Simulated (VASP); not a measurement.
# SnO2 (Cm) in VASP: single point with r2SCAN

Aim: the single point of SnO2 with r2SCAN.

Everything below comes from runs of VASP 6.6.1. Logs are shortened: lines on timing, memory, paths and dates and some standing lists are left out, and cuts for length are marked.

## (1) The cell of the first run

It takes space group Cm (No. 8, monoclinic). The conventional cell has a = 19.040 Å, b = 3.201 Å, c = 4.760 Å, α = 90.00°, β = 90.00°, γ = 90.00°. Sn (site symmetry m) has 1 O at 1.31 Å within 1.7 Å. Sn (site symmetry m) has 6 O at 2.06 to 2.07 Å within 2.7 Å. Sn (site symmetry m) has 6 O at 2.06 to 2.07 Å within 2.7 Å. Sn (site symmetry m) has 6 O at 2.06 to 2.07 Å within 2.7 Å. Within 2.7 Å of O (site symmetry m) lie 3 Sn at 2.06 to 2.07 Å and 1 O at 2.44 Å. Within 2.7 Å of O (site symmetry m) lie 3 Sn at 2.06 to 2.07 Å and 1 O at 2.61 Å. Within 2.7 Å of O (site symmetry m) lie 3 Sn at 2.06 to 2.07 Å and 2 O at 2.44 to 2.61 Å. Within 2.7 Å of O (site symmetry m) lie 3 Sn at 2.06 to 2.07 Å and 1 O at 2.61 Å.

## (2) Single point, r2SCAN (the part above a cut slid along it)

Input file POSCAR:

```
SnO2
1.0
    0.0000000000      0.0000000000     -3.2007107590
   -4.7598182097      0.0000000000      0.0000000000
    0.0000000000      9.5201150501     -1.6003553795
Sn O
4 8
Direct
    0.0242500000      0.5000000000      0.9515000000
    0.2742500000      0.5000000000      0.4515000000
    0.8992500000      0.0000000000      0.2015000000
    0.6492500000      0.0000000000      0.7015000000
   -0.4272395546      0.6941376349      0.8544791092
   -0.1772395546      0.6941376349      0.3544791092
    0.1007395546      0.1941376349      0.7985208908
    0.3507395546      0.1941376349      0.2985208908
    0.4477604454      0.8058623651      0.1044791092
    0.1977604454      0.8058623651      0.6044791092
    0.9757395546      0.3058623651      0.0485208908
    0.7257395546      0.3058623651      0.5485208908
```

Input file INCAR.step1:

```
ALGO = Normal
EDIFF = 1E-4
ENCUT = 520
GGA = PE
ISMEAR = 0
ISYM = 0
KPAR = 4
LASPH = True
LCHARG = False
LREAL = False
LWAVE = True
NBANDS = 64
NELM = 100
PREC = Accurate
SIGMA = 0.05
```

Input file INCAR.step2:

```
ALGO = Normal
EDIFF = 1E-6
ENCUT = 520
ISIF = 2
ISMEAR = 0
ISTART = 1
ISYM = 0
KPAR = 4
LASPH = True
LCHARG = False
LMIXTAU = True
LREAL = False
LWAVE = False
METAGGA = R2SCAN
NBANDS = 64
NELM = 100
PREC = Accurate
SIGMA = 0.05
```

Input file KPOINTS:

```
k-points
0
Gamma
  8 6 3
```

Potentials or basis: VASP PAW PBE potentials, release 64 (Sn_d, O).

Started as:

```sh
$ cat potpaw_PBE.64/Sn_d/POTCAR potpaw_PBE.64/O/POTCAR > POTCAR
$ cp INCAR.step1 INCAR
$ mpirun -np 4 vasp_std > vasp.out
$ cp INCAR.step2 INCAR
$ mpirun -np 4 vasp_std > vasp.out
```

OUTCAR:

```text
EDIFF = 1E-6
   ENCUT = 520
   ISIF = 2
   ISMEAR = 0
   ISTART = 1
   ISYM = 0
   LASPH = True
   LREAL = False
   METAGGA = R2SCAN
   NELM = 100
   PREC = Accurate

 ion  position               nearest neighbor table
   1  0.024  0.500  0.952-  11 1.31   7 2.06   5 2.07   5 2.07   9 2.61   9 2.61   3 3.37   3 3.37
                             4 3.73   4 3.73   4 3.73   4 3.73
   2  0.274  0.500  0.452-  10 2.06   8 2.06  12 2.07  12 2.07   6 2.07   6 2.07   3 3.73   3 3.73
                             4 3.73   3 3.73   4 3.73   4 3.73   3 3.73   4 3.73
   3  0.899  0.000  0.202-   6 2.06  11 2.06   8 2.07   8 2.07   9 2.07   9 2.07   1 3.37   1 3.37
                             2 3.73   2 3.73   2 3.73   2 3.73
   4  0.649  0.000  0.702-   5 2.06  12 2.06   7 2.07   7 2.07  10 2.07  10 2.07   2 3.73   1 3.73
                             2 3.73   1 3.73   2 3.73   1 3.73   2 3.73   1 3.73
   5  0.573  0.694  0.854-   4 2.06   1 2.07   1 2.07
   6  0.823  0.694  0.354-   3 2.06   2 2.07   2 2.07
   7  0.101  0.194  0.799-   1 2.06   4 2.07   4 2.07
   8  0.351  0.194  0.299-   2 2.06   3 2.07   3 2.07
   9  0.448  0.806  0.104-   3 2.07   3 2.07   1 2.61   1 2.61
  10  0.198  0.806  0.604-   2 2.06   4 2.07   4 2.07
  11  0.976  0.306  0.049-   1 1.31   3 2.06
  12  0.726  0.306  0.549-   4 2.06   2 2.07   2 2.07

 -----------------------------------------------------------------------------
|                                                                             |
|           W    W    AA    RRRRR   N    N  II  N    N   GGGG   !!!           |
|           W    W   A  A   R    R  NN   N  II  NN   N  G    G  !!!           |
|           W    W  A    A  R    R  N N  N  II  N N  N  G       !!!           |
|           W WW W  AAAAAA  RRRRR   N  N N  II  N  N N  G  GGG   !            |
|           WW  WW  A    A  R   R   N   NN  II  N   NN  G    G                |
|           W    W  A    A  R    R  N    N  II  N    N   GGGG   !!!           |
|                                                                             |
|     The distance between some ions is very small. Please check the          |
|     nearest-neighbor list in the OUTCAR file.                               |
|     I HOPE YOU KNOW WHAT YOU ARE DOING!                                     |
|                                                                             |
 -----------------------------------------------------------------------------

IMPORTANT INFORMATION: All symmetrisations will be switched off!
NOSYMM: (Re-)initialisation of all symmetry stuff for point group C_1.

----------------------------------------------------------------------------------------

                                     Primitive cell

  volume of cell :     145.0371

  direct lattice vectors                    reciprocal lattice vectors
     0.000000000  0.000000000 -3.200710759     0.000000000 -0.052520374 -0.312430605
    -4.759818210  0.000000000  0.000000000    -0.210092057  0.000000000  0.000000000
     0.000000000  9.520115050 -1.600355380     0.000000000  0.105040747  0.000000000

  length of vectors
     3.200710759  4.759818210  9.653689860     0.316814256  0.210092057  0.105040747

  position of ions in fractional coordinates (direct lattice)
     0.024250000  0.500000000  0.951500000
     0.274250000  0.500000000  0.451500000
     0.899250000  0.000000000  0.201500000
     0.649250000  0.000000000  0.701500000
     0.572760445  0.694137635  0.854479109
     0.822760445  0.694137635  0.354479109
     0.100739555  0.194137635  0.798520891
     0.350739555  0.194137635  0.298520891
     0.447760445  0.805862365  0.104479109
     0.197760445  0.805862365  0.604479109
     0.975739555  0.305862365  0.048520891
     0.725739555  0.305862365  0.548520891

  ion indices of the primitive-cell ions
   primitive index   ion index
                 1           1
                 2           2
                 3           3
                 4           4
                 5           5
                 6           6
                 7           7
                 8           8
                 9           9
                10          10
                11          11
                12          12

----------------------------------------------------------------------------------------

 KPOINTS: k-points

Automatic generation of k-mesh.
 Grid dimensions read from file:
[... 32 lines left out ...]
 -----------------------------------------------------------------------------

 WARNING: IBZKPT: internal override: KBLOWUP is changed to .FALSE.
      ... skipping the blow-up phase ...

 Subroutine IBZKPT returns following result:
 ===========================================

 Found     74 irreducible k-points:

 Following reciprocal coordinates:
            Coordinates               Weight
  0.000000  0.000000  0.000000      1.000000
  0.125000  0.000000 -0.000000      2.000000
  0.250000  0.000000 -0.000000      2.000000
  0.375000  0.000000 -0.000000      2.000000
  0.500000  0.000000 -0.000000      1.000000
  0.000000  0.166667  0.000000      2.000000
[... 16 lines left out ...]
  0.125000  0.500000 -0.000000      2.000000
  0.250000  0.500000 -0.000000      2.000000
 [... further k-points ...]
   k-points           NKPTS =     74   k-points in BZ     NKDIM =     74   number of bands    NBANDS=     64
   number of dos      NEDOS =    301   number of ions     NIONS =     12
   total plane-waves  NPLWV =  62208
   dimension x,y,z NGX =    24 NGY =   36 NGZ =   72
   dimension x,y,z NGXF=    48 NGYF=   72 NGZF=  144
   ions per type =               4   8
   NGX,Y,Z   is equivalent  to a cutoff of  12.47, 12.57, 12.40 a.u.
   NGXF,Y,Z  is equivalent  to a cutoff of  24.93, 25.15, 24.80 a.u.
 SYSTEM =  unknown system
   PREC   = accura    normal or accurate (medium, high low for compatibility)
   ISTART =      1    job   : 0-new  1-cont  2-samecut
   ICHARG =      0    charge: 1-file 2-atom 10-const
   ISPIN  =      1    spin polarized calculation?
   LNONCOLLINEAR =      F non collinear calculations
   LSORBIT =      F    spin-orbit coupling
   LASPH  =      T    aspherical Exc in radial PAW
   ENCUT  =  520.0 eV  38.22 Ry    6.18 a.u.   5.95  8.85 17.95*2*pi/ulx,y,z
   NELM   =    100;   NELMIN=  2; NELMDL=  0     # of ELM steps
   EDIFF  = 0.1E-05   stopping-criterion for ELM
   LREAL  =      F    real-space projection
   EDIFFG = 0.1E-04   stopping-criterion for IOM
   NSW    =      0    number of steps for IOM
   IBRION =     -1    ionic relax: 0-MD 1-quasi-New 2-CG
   NFREE  =      0    steps in history (QN), initial steepest desc. (CG)
   ISIF   =      2    stress and relaxation
   ISYM   =      0    0-nonsym 1-usesym 2-fastsym
   POTIM  = 0.5000    time-step for ionic-motion
   TEBEG  =    0.0;   TEEND  =   0.0 temperature during run
   PSTRESS=    0.0 pullay stress
   NELECT =     104.0000    total number of electrons
   NUPDOWN=      -1.0000    fix difference up-down
   EMIN   =  10.00;   EMAX   =-10.00  energy-range for DOS
   EFERMI =   0.00;   METHOD = LEGACY
   ISMEAR =     0;   SIGMA  =   0.05  broadening in eV -4-tet -1-fermi 0-gaus
   EFERMI_NEDOS =   21; number of points for ismear=-14 and -15
   IALGO  =     38    algorithm
   IMIX   =      4    mixing-type and parameters
     AMIX     =   0.40;   BMIX     =  1.00
     AMIX_MAG =   1.60;   BMIX_MAG =  1.00
  volume/ion in A,a.u.               =      12.09        81.56
  Fermi-wavevector in a.u.,A,eV,Ry     =   1.465299  2.769014 29.213088  2.147101
  Thomas-Fermi vector in A             =   2.581173
   LORBIT       =      0    0 simple, 1 ext, 2 COOP (PROOUT), +10 PAW based schemes
   METAGGA = R2SCAN    functional components
   LHFCALC =     F    Hartree Fock is set to
   AEXX    =    0.0000 exact exchange contribution
   IVDW    =     0    specifies the selected vdW correction
   LEPSILON=     F    determine dielectric tensor
   LRPA    =     F    only Hartree local field effects (RPA)
 non-spin polarized calculation
 Gauss-broadening in eV      SIGMA  =   0.05
  energy-cutoff  :      520.00
  volume of cell :      145.04
 maximum number of plane-waves:      3936
   NGX = 11   NGY = 17   NGZ = 35

 number of electron     103.9999990 magnetization

 Free energy of the ion-electron system (eV)
  ---------------------------------------------------
  ext. energy  EPLUGINS =         0.00000000
  ---------------------------------------------------
  free energy    TOTEN  =      -154.07400668 eV

  energy without entropy =     -154.07400668  energy(sigma->0) =     -154.07400668

 E-fermi :   6.0745     XC(G=0): -11.9031

 val. band max:        5.7913267872   @ k =   0.0000   0.0000   0.0000
 cond. band min:       7.2914846456   @ k =   0.0000   0.0000   0.0000
 fundamental gap:      1.5001578584
 Fermi energy:         6.0744701638

 k-point     1 :       0.0000    0.0000    0.0000
  band No.  band energies     occupation
      1     -21.7697      2.00000
      2     -16.1907      2.00000
      3     -16.1398      2.00000
      4     -16.0926      2.00000
      5     -15.8147      2.00000
      6     -15.5588      2.00000
[... 1597 lines left out ...]
     63      16.2957      0.00000
     64      16.8875      0.00000

 [... further k-points ...]

------------------------ aborting loop because EDIFF is reached ----------------------------------------

  FORCE on cell =-STRESS in cart. coord.  units (eV):
  Direction    XX          YY          ZZ          XY          YZ          ZX
  --------------------------------------------------------------------------------------
  -------------------------------------------------------------------------------------
  Total       45.4995934     51.4335288     -2.2091208     41.4713390      0.0009436     -0.0000505
  in kB      502.6192352    568.1694930    -24.4034405    458.1204174      0.0104234     -0.0005580
  external PRESSURE =     348.7950959 kB  Pullay stress =       0.0000000 kB

 VOLUME and BASIS-vectors are now :
 -----------------------------------------------------------------------------
  energy-cutoff  :      520.00
  volume of cell :      145.04
      direct lattice vectors                 reciprocal lattice vectors
     0.000000000  0.000000000 -3.200710759     0.000000000 -0.052520374 -0.312430605
    -4.759818210  0.000000000  0.000000000    -0.210092057  0.000000000  0.000000000
     0.000000000  9.520115050 -1.600355380     0.000000000  0.105040747  0.000000000

 POSITION                                       TOTAL-FORCE (eV/Angst)
 -----------------------------------------------------------------------------------
     -2.37991      9.05839     -1.60036       -48.122893    -47.304211     -0.002175
     -2.37991      4.29833     -1.60036         0.025792     -0.247866      0.002324
      0.00000      1.91830     -3.20071        -0.055271      0.612337      0.002190
      0.00000      6.67836     -3.20071        -0.197707     -0.647478      0.002323
     -3.30397      8.13474     -3.20071         0.797069     -0.555947     -0.000748
     -3.30397      3.37468     -3.20071         0.083636      0.135293     -0.000689
     -0.92406      7.60201     -1.60036         0.564732     -1.067541     -0.000466
     -0.92406      2.84195     -1.60036        -0.266504      0.176759     -0.000459
     -3.83576      0.99465     -1.60036         0.240675      0.403063     -0.000679
     -3.83576      5.75471     -1.60036         0.048453      0.117987     -0.000688
     -1.45585      0.46192     -3.20071        46.822372     48.240151     -0.000477
     -1.45585      5.22198     -3.20071         0.059646      0.137455     -0.000455
 -----------------------------------------------------------------------------------
    total drift:                                0.002989      0.002425      0.008189

  FREE ENERGIE OF THE ION-ELECTRON SYSTEM (eV)
  ---------------------------------------------------
  free  energy   TOTEN  =      -154.0740066780 eV

  energy  without entropy=     -154.0740066780  energy(sigma->0) =     -154.07400668
```

Wall time 15 min (4 MPI ranks of Oxide Virtual Turin-like, shared host); peak memory 0.57 GiB.

What came out:

| Quantity | Value |
| --- | --- |
| Free energy | -154.0740 eV |
| Pressure | 34.9 GPa |
| Largest force | 67.480 eV/Å |
| Band gap on the k mesh | 1.50 eV |

Forces on the atoms (eV/Å):
```
Sn  -48.123 -47.304  -0.002
Sn    0.026  -0.248   0.002
Sn   -0.055   0.612   0.002
Sn   -0.198  -0.647   0.002
O     0.797  -0.556  -0.001
O     0.084   0.135  -0.001
O     0.565  -1.068   0.000
O    -0.267   0.177   0.000
O     0.241   0.403  -0.001
O     0.048   0.118  -0.001
O    46.822  48.240   0.000
O     0.060   0.137   0.000
```

Stress tensor (GPa, compression positive):
```
50.26 45.81  0.00
45.81 56.82  0.00
 0.00  0.00 -2.44
```

Caveat: the cell differs from its parent crystal (the part above a cut slid along it); atoms lie so close that the PAW spheres overlap strongly, which falsifies energies and pressures; the stress differs along the axes, from -2 to 57 GPa; the PAW data sets were made with another functional, which shifts forces and pressure a little; spin-orbit coupling is left out, which moves the levels of the heavy elements.
